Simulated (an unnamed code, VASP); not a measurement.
**Si in VASP and in the unnamed code**

Contents of INCAR:

```
SYSTEM = Si
PREC     = Accurate       ! precision mode
ENCUT    = 500            ! plane-wave cutoff, eV
EDIFF    = 1E-6           ! SCF threshold, eV
ISMEAR   = 0              ! smearing method
SIGMA    = 0.01           ! smearing width, eV
LREAL    = .FALSE.        ! projectors in reciprocal space
LASPH    = .TRUE.         ! aspherical terms in the spheres
NELM     = 120            ! most SCF steps
ALGO     = Normal         ! electronic algorithm
ISIF     = 2              ! what is computed and relaxed
LWAVE    = .FALSE.        ! write WAVECAR
LCHARG   = .TRUE.         ! write CHGCAR
GGA      = PE             ! functional
LELF     = .TRUE.         ! ELF
LVHAR    = .TRUE.       
NBANDS   = 16             ! bands
GGA_COMPAT= .FALSE.
```

Contents of KPOINTS:

```
Automatic mesh
0
G
  8 8 6
  0 0 0
```

Contents of POSCAR:

```
Si
1.0
    3.8402969286      0.0000000000      0.0000000000
    0.0000000000      3.8402969286      0.0000000000
    0.0000000000      0.0000000000      5.4343572483
Si
4
Direct
    0.0000000000      0.0000000000      0.0000000000
    0.5000000000      0.0000000000      0.2500000000
    0.5000000000      0.5000000000      0.5000000000
    0.0000000000      0.5000000000      0.7500000000
```

Input for the unnamed code:

```yaml
crystal:
  lattice:
    - [3.8402969286, 0.0, 0.0]
    - [0.0, 3.8402969286, 0.0]
    - [0.0, 0.0, 5.4343572483]
  atoms:
    - { symbol: Si, position: [0.0, 0.0, 0.0] }
    - { symbol: Si, position: [0.5, 0.0, 0.25] }
    - { symbol: Si, position: [0.5, 0.5, 0.5] }
    - { symbol: Si, position: [0.0, 0.5, 0.75] }
scf:
  occupations: { method: fixed }
  n_extra_bands: 6
output:
  eigenvalues: true
kpoints:
  mp_grid: { grid: [8, 8, 6] }
hamiltonian:
  xc: pbe
```

Alike in both runs: task single point; functional PBE; k mesh 8 × 8 × 6; no spin polarisation.

```csv
,VASP,unnamed code
version,VASP 6.6.1,unnamed code
potentials or method,"VASP PAW PBE potentials, release 64 (Si)","scalar-relativistic, plane waves, PAW"
plane-wave cutoff (eV),500,420
occupations,"gaussian, width 0.01 eV",fixed
valence electrons in the cell,16,16
```

```tsv
	VASP	unnamed code	unnamed code less VASP
gap on the k mesh at the Fermi level (eV)	0.58	0.57	-0.002
least direct gap on the mesh (eV)	0.71	0.71	-0.002
```

Run times:

|  | VASP | unnamed code |
| --- | --- | --- |
| wall time | not given | 1 s |
| run on | 1 core | 4 threads |
| processor | Intel Xeon 8259CL | Intel Xeon Platinum 8488C (Sapphire Rapids) |
| launch command | `mpirun -np 1 vasp_std > vasp.out` | `dft run input.yaml --threads 4 --pin off --max-ram 11264MiB --backend cpu --events-out ev --progress --plain --runs-dir out` |

Each time is that of a single run on a shared host, so it is rough. A time includes anything else that the run computed. The unnamed code was a development build.
